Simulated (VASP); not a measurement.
**KI: electric field gradients with PBE**

The system is KI.

```
K I
1.0
     0.00000    3.52455    3.52455
     3.52455    0.00000    3.52455
     3.52455    3.52455    0.00000
K I
1 1
Direct
  0.00000 0.00000 0.00000
  0.50000 0.50000 0.50000
```

| Property | Result |
| --- | --- |
| Program | VASP 6.6.1 |
| Task | electric field gradients |
| Functional | PBE |
| Potentials or basis | VASP PAW PBE potentials, release 64 (K_sv, I) |
| Cutoff | 520 eV |
| k mesh | 8 × 8 × 8 |
| Occupations | fermi-dirac, width 0.01 eV |
| Spin | non-collinear spin, zero start, spin-orbit coupling |
| Starting moments | [[0.0, 0.0, 0.0], [0.0, 0.0, 0.0]] μB |
| Dipole correction | no |
| Further INCAR settings | ALGO = Normal; EDIFF = 1e-08; NBANDS = 28 |

```
Pressure                                              : 0.7 GPa
Net moment                                            : 0.00 μB per cell
Largest electric field gradient by atom               : under 0.05 V/Å² on every atom
Valence electrons inside the program's atomic spheres : K 7.56; I 4.35
```

Moments on the atoms (μB; x, y, z):
```
K   0.00 0.00 0.00
I   0.00 0.00 0.00
```

Wall time 3.2 min on 1 thread of Intel(R) Xeon(R) Platinum 8488C (Sapphire Rapids), with other jobs on the host, peak memory 0.53 GiB.
